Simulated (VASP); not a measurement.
# EuNbTe4 (P-6m2) in VASP: further runs, part 2 of 2

VASP 6.6.1. The steps go on from the part before.

### 3 Single point, PBE, collinear spin, ferromagnetic start

This run uses another cell than the first one, of 31.58 Å³/atom.

INCAR

```
ALGO = Normal
EDIFF = 1E-6
ENCUT = 520
GGA = PE
ISIF = 2
ISMEAR = 0
ISPIN = 2
LASPH = T
LCHARG = F
LMAXMIX = 6
LORBIT = 11
LREAL = F
LWAVE = F
MAGMOM = 7 0 0 0 0 0
NBANDS = 40
NELM = 150
PREC = Accurate
SIGMA = 0.1
```

KPOINTS

```
k-points
0
Gamma
  3 3 4
```

POSCAR

```
EuNbTe4
1.0
    6.7687400368      0.0000000030      0.0000000000
   -3.3843700210      5.8619008220      0.0000000000
    0.0000000000      0.0000000000      4.7757056654
Eu Nb Te
1 1 4
Direct
    0.6666666667      0.3333333333      0.0000000000
    0.0000000000      0.0000000000      0.0000000000
    0.3333333333      0.6666666667      0.0000000000
    0.6936789780      0.8468394890      0.5000000000
    0.1531605110      0.8468394890      0.5000000000
    0.1531605110      0.3063210220      0.5000000000
```

Potentials or basis: VASP PAW PBE potentials, release 64 (Eu, Nb_sv, Te).

On the command line:

```sh
$ cat potpaw_PBE.64/Eu/POTCAR potpaw_PBE.64/Nb_sv/POTCAR potpaw_PBE.64/Te/POTCAR > POTCAR
$ mpirun -np 1 vasp_std > vasp.out
```

OUTCAR:

```text
EDIFF = 1E-6
   ENCUT = 520
   GGA = PE
   ISIF = 2
   ISMEAR = 0
   ISPIN = 2
   LASPH = T
   LORBIT = 11
   LREAL = F
   NELM = 150
   PREC = Accurate

 ion  position               nearest neighbor table
   1  0.667  0.333  0.000-
   2  0.000  0.000  0.000-   4 2.99   4 2.99   5 2.99   5 2.99   6 2.99   6 2.99
   3  0.333  0.667  0.000-   5 3.19   5 3.19   4 3.19   4 3.19   6 3.19   6 3.19
   4  0.694  0.847  0.500-   2 2.99   2 2.99   5 3.11   6 3.11   3 3.19   3 3.19   5 3.66   6 3.66

   5  0.153  0.847  0.500-   2 2.99   2 2.99   4 3.11   6 3.11   3 3.19   3 3.19   4 3.66   6 3.66

   6  0.153  0.306  0.500-   2 2.99   2 2.99   4 3.11   5 3.11   3 3.19   3 3.19   4 3.66   5 3.66

  LATTYP: Found a hexagonal cell.
 ALAT       =     6.7687400368
 C/A-ratio  =     0.7055531221

  Lattice vectors:

 A1 = (   6.7687400368,   0.0000000030,   0.0000000000)
 A2 = (  -3.3843700210,   5.8619008220,   0.0000000000)
 A3 = (   0.0000000000,   0.0000000000,   4.7757056654)

Analysis of symmetry for initial positions (statically):
=====================================================================
 Subroutine PRICEL returns:
 Original cell was already a primitive cell.

 Routine SETGRP: Setting up the symmetry group for a
 hexagonal supercell.

 Subroutine GETGRP returns: Found 12 space group operations
 (whereof 12 operations were pure point group operations)
 out of a pool of 24 trial point group operations.

The static configuration has the point symmetry D_3h.

Analysis of symmetry for dynamics (positions and initial velocities):
=====================================================================
 Subroutine PRICEL returns:
 Original cell was already a primitive cell.

 Routine SETGRP: Setting up the symmetry group for a
 hexagonal supercell.

 Subroutine GETGRP returns: Found 12 space group operations
 (whereof 12 operations were pure point group operations)
 out of a pool of 24 trial point group operations.

The dynamic configuration has the point symmetry D_3h.

Analysis of structural, dynamic, and magnetic symmetry:
=====================================================================
 Subroutine PRICEL returns:
 Original cell was already a primitive cell.

 Routine SETGRP: Setting up the symmetry group for a
 hexagonal supercell.

 Subroutine GETGRP returns: Found 12 space group operations
 (whereof 12 operations were pure point group operations)
 out of a pool of 24 trial point group operations.

The overall configuration has the point symmetry D_3h.

 Subroutine INISYM returns: Found 12 space group operations
 (whereof 12 operations are pure point group operations),
 and found     1 'primitive' translations

----------------------------------------------------------------------------------------

                                     Primitive cell

  volume of cell :     189.4889

  direct lattice vectors                    reciprocal lattice vectors
     6.768740037  0.000000003  0.000000000     0.147737983  0.085296564  0.000000000
[... 83 lines left out ...]
   NFREE  =      0    steps in history (QN), initial steepest desc. (CG)
   ISIF   =      2    stress and relaxation
   ISYM   =      2    0-nonsym 1-usesym 2-fastsym
   POTIM  = 0.5000    time-step for ionic-motion
   TEBEG  =    0.0;   TEEND  =   0.0 temperature during run
   PSTRESS=    0.0 pullay stress
   NELECT =      54.0000    total number of electrons
   NUPDOWN=      -1.0000    fix difference up-down
   EMIN   =  10.00;   EMAX   =-10.00  energy-range for DOS
   EFERMI =   0.00;   METHOD = LEGACY
   ISMEAR =     0;   SIGMA  =   0.10  broadening in eV -4-tet -1-fermi 0-gaus
   EFERMI_NEDOS =   21; number of points for ismear=-14 and -15
   IALGO  =     38    algorithm
   IMIX   =      4    mixing-type and parameters
     AMIX     =   0.40;   BMIX     =  1.00
     AMIX_MAG =   1.60;   BMIX_MAG =  1.00
  volume/ion in A,a.u.               =      31.58       213.12
  Fermi-wavevector in a.u.,A,eV,Ry     =   1.077320  2.035840 15.791177  1.160619
  Thomas-Fermi vector in A             =   2.213229
   LORBIT       =     11    0 simple, 1 ext, 2 COOP (PROOUT), +10 PAW based schemes
   GGA     = PE    functional components
   LHFCALC =     F    Hartree Fock is set to
   AEXX    =    0.0000 exact exchange contribution
   IVDW    =     0    specifies the selected vdW correction
   LEPSILON=     F    determine dielectric tensor
   LRPA    =     F    only Hartree local field effects (RPA)
 spin polarized calculation
 Gauss-broadening in eV      SIGMA  =   0.10
  energy-cutoff  :      520.00
  volume of cell :      189.49
 maximum number of plane-waves:      5177
 NGX is ok and might be reduce to    50

 number of electron      54.0000006 magnetization       9.5820259

 Free energy of the ion-electron system (eV)
  ---------------------------------------------------
  ext. energy  EPLUGINS =         0.00000000
  ---------------------------------------------------
  free energy    TOTEN  =       -33.62575712 eV

  energy without entropy =      -33.60523473  energy(sigma->0) =      -33.61549593

 E-fermi :   6.3709     XC(G=0):  -9.4954

 val. band max:        6.3372357292   @ k =   0.3333   0.0000   0.5000
 cond. band min:       6.3893184797   @ k =   0.3333   0.3333   0.0000
 fundamental gap:      0.0520827506
 Fermi energy:         6.3709304426

 spin component 1

 k-point     1 :       0.0000    0.0000    0.0000
  band No.  band energies     occupation
      1     -49.2107      1.00000
      2     -35.6312      1.00000
      3     -25.3836      1.00000
      4     -25.3836      1.00000
      5     -25.2879      1.00000
      6     -14.4853      1.00000
[... 367 lines left out ...]
     38       8.8300      0.00000
     39       8.8987      0.00000
 Fermi energy:         6.3709304426

 spin component 2

 k-point     1 :       0.0000    0.0000    0.0000
  band No.  band energies     occupation
      1     -48.3000      1.00000
      2     -32.4462      1.00000
      3     -24.4817      1.00000
      4     -24.2155      1.00000
      5     -24.2155      1.00000
      6     -12.1461      1.00000
[... 367 lines left out ...]
     38      10.7267      0.00000
     39      10.7593      0.00000
 [bands above 39 left out]

------------------------ aborting loop because EDIFF is reached ----------------------------------------

  FORCE on cell =-STRESS in cart. coord.  units (eV):
  Direction    XX          YY          ZZ          XY          YZ          ZX
  --------------------------------------------------------------------------------------
  -------------------------------------------------------------------------------------
  Total       -0.0487658     -0.0487658     -0.1375617      0.0000000     -0.0000000      0.0000000
  in kB       -0.4123273     -0.4123273     -1.1631190      0.0000000     -0.0000000      0.0000000
  external PRESSURE =      -0.6625912 kB  Pullay stress =       0.0000000 kB

 VOLUME and BASIS-vectors are now :
 -----------------------------------------------------------------------------
  energy-cutoff  :      520.00
  volume of cell :      189.49
      direct lattice vectors                 reciprocal lattice vectors
     6.768740037  0.000000003  0.000000000     0.147737983  0.085296564  0.000000000
    -3.384370021  5.861900822  0.000000000    -0.000000000  0.170593128  0.000000000
     0.000000000  0.000000000  4.775705665     0.000000000  0.000000000  0.209393139

 POSITION                                       TOTAL-FORCE (eV/Angst)
 -----------------------------------------------------------------------------------
      3.38437      1.95397      0.00000         0.000000     -0.000000     -0.000000
      0.00000      0.00000      0.00000         0.000000     -0.000000     -0.000000
     -0.00000      3.90793      0.00000         0.000000     -0.000000     -0.000000
      1.82931      4.96409      2.38785         0.002777      0.001603      0.000000
     -1.82931      4.96409      2.38785        -0.002777      0.001603      0.000000
     -0.00000      1.79562      2.38785         0.000000     -0.003206     -0.000000
 -----------------------------------------------------------------------------------
    total drift:                               -0.000001      0.000000      0.000000

  FREE ENERGIE OF THE ION-ELECTRON SYSTEM (eV)
  ---------------------------------------------------
  free  energy   TOTEN  =       -33.6257571244 eV

  energy  without entropy=      -33.6052347312  energy(sigma->0) =      -33.61549593

 total charge

# of ion       s       p       d       f       tot
--------------------------------------------------
    1        2.028   5.734   0.188   6.759  14.709
    2        2.134   5.947   2.504   0.000  10.585
    3        1.427   1.852   0.046   0.000   3.325
    4        1.420   1.849   0.066   0.000   3.335
    5        1.420   1.849   0.066   0.000   3.335
    6        1.420   1.849   0.066   0.000   3.335
--------------------------------------------------
tot          9.850  19.080   2.935   6.759  38.624

 magnetization (x)

# of ion       s       p       d       f       tot
--------------------------------------------------
    1       -0.006  -0.111   0.102   6.751   6.737
    2        0.033   0.014   1.323   0.000   1.371
    3        0.001   0.038   0.002   0.000   0.040
    4        0.003  -0.007   0.006   0.000   0.001
    5        0.003  -0.007   0.006   0.000   0.001
    6        0.003  -0.007   0.006   0.000   0.001
--------------------------------------------------
tot          0.036  -0.080   1.445   6.751   8.152
```

stdout:

```text
POSCAR found type information on POSCAR EuNbTe
 POSCAR found :  3 types and       6 ions
 scaLAPACK will be used
 LDA part: xc-table for (Slater+PW92), standard interpolation
 POSCAR, INCAR and KPOINTS ok, starting setup
 FFT: planning ... GRIDC
 FFT: planning ... GRID_SOFT
 FFT: planning ... GRID
 WAVECAR not read
 entering main loop
```

It took 4.1 min on 1 thread of Intel Xeon Platinum 8488C (Sapphire Rapids), shared host; peak memory 0.42 GiB.

Results:

```
Free energy                                           : -33.6258 eV
Pressure                                              : -0.1 GPa
Largest force                                         : 0.003 eV/Å
Net moment                                            : 9.58 μB per cell
Site moments                                          : Eu +6.74; Nb +1.37; Te +0.04, +0.00 (each value once) μB
Valence electrons inside the program's atomic spheres : Eu 14.71; Nb 10.59; Te 3.33
```

Forces in eV/Å, atoms in the order of the input:
```
Eu   0.000  0.000  0.000
Nb   0.000  0.000  0.000
Te   0.000  0.000  0.000
Te   0.003  0.002  0.000
Te  -0.003  0.002  0.000
Te   0.000 -0.003  0.000
```

Levels at points of the mesh, in eV from the Fermi level:
Spin up:
```csv
k point,band 29,band 30,band 31,band 32,band 33,band 34,band 35,band 36
"(0.00, 0.00, 0.00)",-0.42,-0.37,-0.37,-0.21,0.49,1.21,1.21,1.35
"(0.00, 0.00, 0.50)",-0.30,-0.30,0.04,0.04,0.25,0.63,1.91,2.22
```
Spin down:
```
           k point  band 19  band 20  band 21  band 22  band 23  band 24  band 25  band 26
(0.00, 0.00, 0.00)    -1.39    -1.39    -0.86    -0.44     0.44     0.60     0.60     0.76
(0.00, 0.00, 0.50)    -0.09    -0.09     0.09     0.09     0.26     0.43     0.63     1.05
```

Caveat: spin-orbit coupling is left out, which moves the levels of the heavy elements; a cell with one magnetic atom can't hold antiferromagnetic order, which such compounds often take; semilocal functionals describe open f shells poorly, which spoils levels, moments and volumes. The state reached can hang on the start; a lower one may exist.
